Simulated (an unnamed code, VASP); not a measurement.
## AlBAs2: VASP beside the unnamed code

File POSCAR:

```
AlBAs2
1.0
    3.6971322729      0.0000000000      0.0000000000
    0.0000000000      3.6971322729      0.0000000000
    0.0000000000      0.0000000000      5.4665811856
B As Al
1 2 1
Direct
    0.0000000000      0.0000000000      0.0000000000
    0.0000000000      0.5000000000      0.2128693899
    0.5000000000      0.0000000000      0.7871306101
    0.5000000000      0.5000000000      0.5000000000
```

File INCAR.step1:

```
SYSTEM = AlBAs2
PREC = Accurate
ENCUT = 520
ISMEAR = 0
SIGMA = 0.01
LREAL = .FALSE.
LASPH = .TRUE.
NELM = 60
NBANDS = 16
GGA = PE
ALGO = Normal
EDIFF = 1E-4
LWAVE = .TRUE.
LCHARG = .FALSE.
```

Contents of INCAR.step2:

```
SYSTEM = AlBAs2
PREC = Accurate
ENCUT = 520
EDIFF = 1E-6
ISMEAR = 0
SIGMA = 0.01
LREAL = .FALSE.
LASPH = .TRUE.
NELM = 60
ALGO = Normal
ISIF = 2
LWAVE = .FALSE.
LCHARG = .FALSE.
METAGGA = R2SCAN
LMIXTAU = .TRUE.
NBANDS = 16
ISTART = 1
```

KPOINTS

```
Automatic mesh
0
G
  6 6 4
  0 0 0
```

Input for the unnamed code:

```yaml
crystal:
  lattice:
    - [3.6971322729, 0.0, 0.0]
    - [0.0, 3.6971322729, 0.0]
    - [0.0, 0.0, 5.4665811856]
  atoms:
    - { symbol: B, position: [0.0, 0.0, 0.0] }
    - { symbol: As, position: [0.0, 0.5, 0.2128693899] }
    - { symbol: Al, position: [0.5, 0.5, 0.5] }
    - { symbol: As, position: [0.5, 0.0, 0.7871306101] }
kpoints:
  mp_grid: { grid: [6, 6, 4] }
hamiltonian:
  xc: r2scan
scf:
  occupations: { method: fixed }
  n_extra_bands: 5
output:
  forces: true
  stress: true
  eigenvalues: true
```

Alike in both runs: task single point; functional r2SCAN; k mesh 6 × 6 × 4; no spin polarisation.

|  | VASP | unnamed code |
| --- | --- | --- |
| version | VASP 6.6.1 | unnamed code |
| potentials or method | VASP PAW PBE potentials, release 64 (B, As, Al) | plane waves, PAW |
| plane-wave cutoff (eV) | 520 | 500 |
| occupations | gaussian, width 0.01 eV | fixed |
| valence electrons in the cell | 16 | 36 |

```csv
,VASP,unnamed code,unnamed code less VASP
gap on the k mesh at the Fermi level (eV),0.88,0.87,-0.001
pressure (GPa),-2.8,-2.7,+0.02
rms of the force components (eV/Å),0.027,0.020,-0.0072
```

VASP's potentials were made for PBE, not for r2SCAN. VASP's potentials hold 16 valence electrons a cell and the unnamed code's 36, so a difference there can come from the potentials and not from the codes.

Time and hardware:

|  | VASP | unnamed code |
| --- | --- | --- |
| wall time | not given | 3.6 s |
| run on | 1 core | 2 threads |
| processor | AMD EPYC 7R13 | Intel Xeon 6975P-C (Granite Rapids) |
| launch command | `mpirun -np 1 vasp_std > vasp.out` | `dft run input.yaml --threads 2 --pin off --max-ram 2764MiB --backend cpu --events-out ev --progress --plain --runs-dir out` |

Each time is that of a single run on a shared host, so it is rough. A run may also have computed things that aren't shown. The unnamed code was a development build.
